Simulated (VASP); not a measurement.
# Zn (P6_3/mmc) in VASP: elastic constants with LDA

Aim: the elastic constants of Zn with LDA.

Everything below comes from runs of VASP 6.6.1. Logs are shortened: lines on timing, memory, paths and dates and some standing lists are left out, and cuts for length are marked.

### 1 The cell of the first run

It takes space group P6_3/mmc (No. 194, hexagonal). The conventional cell has a = 2.527 Å, b = 2.527 Å, c = 4.346 Å, α = 90.00°, β = 90.00°, γ = 120.00°. Within 3.3 Å of Zn (site symmetry -6m2) lie 12 Zn at 2.53 to 2.62 Å.

### 2 Elastic constants, LDA

The input, INCAR:

```
PREC = Accurate
ENCUT = 600
EDIFF = 1E-8
ISMEAR = -1
SIGMA = 0.05
LREAL = F
LASPH = T
NELM = 100
ALGO = Normal
ISIF = 3
LWAVE = F
LCHARG = F
NBANDS = 19
IBRION = 6
NFREE = 2
POTIM = 0.015
NSW = 1
```

The input, KPOINTS:

```
regular mesh
0
Gamma
  20 20 10
```

The input, POSCAR:

```
Zn
1.0
    2.5266408887      0.0000000000      0.0000000000
   -1.2633204444      2.1881351959      0.0000000000
    0.0000000000      0.0000000000      4.3462952540
Zn
2
Direct
    0.3333333333      0.6666666667      0.2500000000
    0.6666666667      0.3333333333      0.7500000000
```

Potentials or basis: VASP PAW LDA potentials, release 64 (Zn).

Started as:

```bash
$ cat potpaw_LDA.64/Zn/POTCAR > POTCAR
$ mpirun -np 1 vasp_std > vasp.out
```

OUTCAR:

```text
PREC = Accurate
   ENCUT = 600
   EDIFF = 1E-8
   ISMEAR = -1
   LREAL = F
   LASPH = T
   NELM = 100
   ISIF = 3
   IBRION = 6
   NFREE = 2
   POTIM = 0.015
   NSW = 1

 ion  position               nearest neighbor table
   1  0.333  0.667  0.250-   2 2.62   2 2.62   2 2.62   2 2.62   2 2.62   2 2.62
   2  0.667  0.333  0.750-   1 2.62   1 2.62   1 2.62   1 2.62   1 2.62   1 2.62

  LATTYP: Found a hexagonal cell.
 ALAT       =     2.5266408887
 C/A-ratio  =     1.7201871756

  Lattice vectors:

 A1 = (   2.5266408887,   0.0000000000,   0.0000000000)
 A2 = (  -1.2633204444,   2.1881351959,   0.0000000000)
 A3 = (   0.0000000000,   0.0000000000,   4.3462952540)

Analysis of symmetry for initial positions (statically):
=====================================================================
 Subroutine PRICEL returns:
 Original cell was already a primitive cell.

 Routine SETGRP: Setting up the symmetry group for a
 hexagonal supercell.

 Subroutine GETGRP returns: Found 24 space group operations
 (whereof 12 operations were pure point group operations)
 out of a pool of 24 trial point group operations.

The static configuration has the point symmetry D_3d.
 The point group associated with its full space group is D_6h.

Analysis of symmetry for dynamics (positions and initial velocities):
=====================================================================
 Subroutine PRICEL returns:
 Original cell was already a primitive cell.

 Routine SETGRP: Setting up the symmetry group for a
 hexagonal supercell.

 Subroutine GETGRP returns: Found 24 space group operations
 (whereof 12 operations were pure point group operations)
 out of a pool of 24 trial point group operations.

The dynamic configuration has the point symmetry D_3d.
 The point group associated with its full space group is D_6h.

 Subroutine INISYM returns: Found 24 space group operations
 (whereof 12 operations are pure point group operations),
 and found     1 'primitive' translations

----------------------------------------------------------------------------------------

                                     Primitive cell

  volume of cell :      24.0291

  direct lattice vectors                    reciprocal lattice vectors
     2.526640889  0.000000000  0.000000000     0.395782402  0.228505076  0.000000000
    -1.263320444  2.188135196  0.000000000     0.000000000  0.457010153  0.000000000
     0.000000000  0.000000000  4.346295254     0.000000000  0.000000000  0.230081010

  length of vectors
     2.526640889  2.526640889  4.346295254     0.457010153  0.457010153  0.230081010

  position of ions in fractional coordinates (direct lattice)
     0.333333333  0.666666667  0.250000000
     0.666666667  0.333333333  0.750000000

  ion indices of the primitive-cell ions
   primitive index   ion index
                 1           1
                 2           2

----------------------------------------------------------------------------------------

 KPOINTS: regular mesh

Automatic generation of k-mesh.
 Grid dimensions read from file:
 generate k-points for:   20   20   10

 Generating k-lattice:

  Cartesian coordinates                     Fractional coordinates (reciprocal lattice)
     0.019789120  0.011425254  0.000000000     0.050000000  0.000000000  0.000000000
     0.000000000  0.022850508  0.000000000     0.000000000  0.050000000  0.000000000
     0.000000000  0.000000000  0.023008101     0.000000000  0.000000000  0.100000000

  Length of vectors
     0.022850508  0.022850508  0.023008101

  Shift w.r.t. Gamma in fractional coordinates (k-lattice)
     0.000000000  0.000000000  0.000000000

 Subroutine IBZKPT returns following result:
 ===========================================

[... 60 lines left out ...]
   EMIN   =  10.00;   EMAX   =-10.00  energy-range for DOS
   EFERMI =   0.00;   METHOD = LEGACY
   ISMEAR =    -1;   SIGMA  =   0.05  broadening in eV -4-tet -1-fermi 0-gaus
   EFERMI_NEDOS =   21; number of points for ismear=-14 and -15
   IALGO  =     38    algorithm
   IMIX   =      4    mixing-type and parameters
     AMIX     =   0.40;   BMIX     =  1.00
     AMIX_MAG =   1.60;   BMIX_MAG =  1.00
  volume/ion in A,a.u.               =      12.01        81.08
  Fermi-wavevector in a.u.,A,eV,Ry     =   1.636438  3.092420 36.435450  2.677930
  Thomas-Fermi vector in A             =   2.727745
   LORBIT       =      0    0 simple, 1 ext, 2 COOP (PROOUT), +10 PAW based schemes
   GGA     = CA    functional components
   LHFCALC =     F    Hartree Fock is set to
   AEXX    =    0.0000 exact exchange contribution
   IVDW    =     0    specifies the selected vdW correction
   LEPSILON=     F    determine dielectric tensor
   LRPA    =     F    only Hartree local field effects (RPA)
 finite differences with symmetry
 non-spin polarized calculation
  energy-cutoff  :      600.00
  volume of cell :       24.03
 maximum number of plane-waves:       829
   NGX = 11   NGY = 11   NGZ = 17

--------------------------------------- Ionic step        1  -------------------------------------------

 number of electron      23.9999982 magnetization

 Free energy of the ion-electron system (eV)
  ---------------------------------------------------
  ext. energy  EPLUGINS =         0.00000000
  ---------------------------------------------------
  free energy    TOTEN  =        -3.62119676 eV

  energy without entropy =       -3.61925168  energy(sigma->0) =       -3.62022422

------------------------ aborting loop because EDIFF is reached ----------------------------------------

  FORCE on cell =-STRESS in cart. coord.  units (eV):
  Direction    XX          YY          ZZ          XY          YZ          ZX
  --------------------------------------------------------------------------------------
  -------------------------------------------------------------------------------------
  Total        2.4149914      2.4149914      2.3706342     -0.0000000      0.0000000      0.0000000
  in kB      161.0235064    161.0235064    158.0659131     -0.0000000      0.0000000      0.0000000
  external PRESSURE =     160.0376420 kB  Pullay stress =       0.0000000 kB
[... 89 lines left out ...]
  FREE ENERGIE OF THE ION-ELECTRON SYSTEM (eV)
  ---------------------------------------------------
  free  energy   TOTEN  =        -3.5786454402 eV

  energy  without entropy=       -3.5765870763  energy(sigma->0) =       -3.57761626

[... ionic steps 4 to 14 ...]

--------------------------------------- Ionic step       15  -------------------------------------------

 number of electron      23.9999983 magnetization

------------------------ aborting loop because EDIFF is reached ----------------------------------------
[... 67 lines left out ...]
--------------------------------------- Ionic step       17  -------------------------------------------

 number of electron      23.9999989 magnetization

 Free energy of the ion-electron system (eV)
  ---------------------------------------------------
  ext. energy  EPLUGINS =         0.00000000
  ---------------------------------------------------
  free energy    TOTEN  =        -3.62041724 eV

  energy without entropy =       -3.61847140  energy(sigma->0) =       -3.61944432

 E-fermi :   4.9702     XC(G=0): -13.2093

 val. band max:        4.9293923526   @ k =  -0.2000   0.4500   0.1000
 cond. band min:       4.9929168832   @ k =   0.3500   0.3000   0.5000
 fundamental gap:      0.0635245306
 Fermi energy:         4.9701556491

 k-point     1 :       0.0000    0.0000    0.0000
  band No.  band energies     occupation
      1      -7.6523      2.00000
      2      -4.9750      2.00000
      3      -3.8472      2.00000
      4      -3.6605      2.00000
      5      -3.6605      2.00000
      6      -3.5480      2.00000
[... 505 lines left out ...]
      6      -3.6050      2.00000
[... 11 lines left out ...]
     18      22.0376      0.00000
     19      22.1866      0.00000

 [... further k-points ...]

------------------------ aborting loop because EDIFF is reached ----------------------------------------

  FORCE on cell =-STRESS in cart. coord.  units (eV):
  Direction    XX          YY          ZZ          XY          YZ          ZX
  --------------------------------------------------------------------------------------
  -------------------------------------------------------------------------------------
  Total        2.4109041      2.4109041      2.3687272     -0.0000000      0.0000000     -0.0000000
  in kB      160.7509781    160.7509781    157.9387621     -0.0000000      0.0000000     -0.0000000
  external PRESSURE =     159.8135728 kB  Pullay stress =       0.0000000 kB
[... 17 lines left out ...]
  FREE ENERGIE OF THE ION-ELECTRON SYSTEM (eV)
  ---------------------------------------------------
  free  energy   TOTEN  =        -3.6204172409 eV

  energy  without entropy=       -3.6184714013  energy(sigma->0) =       -3.61944432

 INTERNAL STRAIN TENSORS FROM STRAINED CELLS
 ============================================

 INTERNAL STRAIN TENSOR FOR ION    1 for displacements in x,y,z  (eV/Angst):
          X           Y           Z          XY          YZ          ZX
  --------------------------------------------------------------------------------
  x     0.00000    -0.00000     0.00000    -0.29787     0.00000     0.00000
  y    -0.28675     0.23715    -0.00000     0.00001    -0.00001    -0.00012
  z     0.00000     0.00000     0.00000    -0.00000     0.00266    -0.00000

 INTERNAL STRAIN TENSORS FROM DISPLACED ATOMS
 ============================================

 INTERNAL STRAIN TENSOR FOR ION    1 for displacements in x,y,z  (eV/Angst):
          X           Y           Z          XY          YZ          ZX
  --------------------------------------------------------------------------------
  x     0.00000    -0.00000    -0.00000    -0.29171     0.00000     0.00000
  y    -0.29171     0.29171     0.00000    -0.00000     0.00000     0.00000
  z     0.00000    -0.00000    -0.00000     0.00000     0.00000     0.00000

 INTERNAL STRAIN TENSOR FOR ION    2 for displacements in x,y,z  (eV/Angst):
          X           Y           Z          XY          YZ          ZX
  --------------------------------------------------------------------------------
  x    -0.00000     0.00000     0.00000     0.29171     0.00000     0.00000
  y     0.29171    -0.29171    -0.00000     0.00000     0.00000     0.00000
  z    -0.00000     0.00000     0.00000     0.00000     0.00000    -0.00000

 Eigenvectors and eigenvalues of the dynamical matrix
 ----------------------------------------------------

   1 f  =    7.229086 THz    45.421688 2PiTHz  241.136361 cm-1    29.897085 meV
             X         Y         Z           dx          dy          dz
     -0.000000  1.458757  1.086574    -0.000000    0.000000    0.707107
      1.263320  0.729378  3.259721     0.000000    0.000000   -0.707107
[... 11 lines left out ...]
   4 f  =    0.000000 THz     0.000000 2PiTHz    0.000000 cm-1     0.000000 meV
             X         Y         Z           dx          dy          dz
     -0.000000  1.458757  1.086574    -0.276514   -0.625440   -0.179901
      1.263320  0.729378  3.259721    -0.276514   -0.625440   -0.179901

   5 f/i=    0.000000 THz     0.000000 2PiTHz    0.000001 cm-1     0.000000 meV
             X         Y         Z           dx          dy          dz
     -0.000000  1.458757  1.086574     0.650679   -0.261930   -0.089495
      1.263320  0.729378  3.259721     0.650679   -0.261930   -0.089495

   6 f/i=    0.000000 THz     0.000001 2PiTHz    0.000003 cm-1     0.000000 meV
             X         Y         Z           dx          dy          dz
     -0.000000  1.458757  1.086574     0.012519   -0.200542    0.677957
      1.263320  0.729378  3.259721     0.012519   -0.200542    0.677957

--------------------------------------------------------------------------------------------------------

 ELASTIC MODULI CONTR FROM IONIC RELAXATION (kBar)
 Direction    XX          YY          ZZ          XY          YZ          ZX
 --------------------------------------------------------------------------------
 XX          -3.7724      3.7724      0.0000      0.0000      0.0000     -0.0000
 YY           3.7724     -3.7724     -0.0000      0.0000      0.0000      0.0000
 ZZ           0.0000     -0.0000     -0.0000     -0.0000      0.0000      0.0000
 XY           0.0000      0.0000     -0.0000     -3.7724      0.0000     -0.0000
 YZ           0.0000      0.0000      0.0000      0.0000      0.0000      0.0000
 ZX          -0.0000      0.0000      0.0000     -0.0000      0.0000     -0.0000
 --------------------------------------------------------------------------------

 TOTAL ELASTIC MODULI (kBar)
 Direction    XX          YY          ZZ          XY          YZ          ZX
 --------------------------------------------------------------------------------
 XX        3443.3671    873.5173    990.1972     -0.0000      0.0000     -0.0000
 YY         873.5173   3443.3671    990.1972     -0.0000      0.0000      0.0000
 ZZ         990.1972    990.1972   2394.6793     -0.0000      0.0000      0.0000
 XY          -0.0000     -0.0000     -0.0000   1284.9249     -0.0000      0.0000
 YZ           0.0000     -0.0000      0.0000     -0.0000    777.2008     -0.0000
 ZX          -0.0000      0.0000      0.0000      0.0000     -0.0000    777.2008
 --------------------------------------------------------------------------------
```

It took 71 min on 1 thread of Oxide Virtual Turin-like, shared host; peak memory 0.96 GiB.

What came out:

```yaml
Voigt_bulk_modulus: 183 GPa
Highest_phonon_frequency_at_Γ: 241 cm⁻¹
```

Phonon frequencies in cm⁻¹ (negative: imaginary):
```tsv
q point	frequencies
(0.000, 0.000, 0.000)	0 0 0 112 112 241
```

Elastic tensor in Voigt notation (GPa, in the Cartesian axes of the cell as first typed):
```
360 103 115   0   0   0
103 360 115   0   0   0
115 115 255   0   0   0
  0   0   0  78   0   0
  0   0   0   0  78   0
  0   0   0   0   0 128
```

Clamped-ion elastic tensor (GPa):
```
361 103 115   0   0   0
103 361 115   0   0   0
115 115 255   0   0   0
  0   0   0  78   0   0
  0   0   0   0  78   0
  0   0   0   0   0 129
```

Pressure term: the cell is under a pressure of 16.0 GPa, the mean of the first three numbers on the first "in kB" line of OUTCAR. By the convention of its IBRION = 6 tables, VASP leaves the pressure out of the nine constants of the upper-left block (C11, C12, …, C33). The slopes of stress against strain, which give the moduli and decide stability, include it. So 16.0 GPa was added to those nine, and the others, such as C44, are unchanged. That makes C11 360 GPa in place of 344, and the Voigt bulk modulus 183 GPa in place of 167. The table in the OUTCAR excerpt is as VASP printed it.

Caveat: the cell is under stress, which shifts elastic constants.
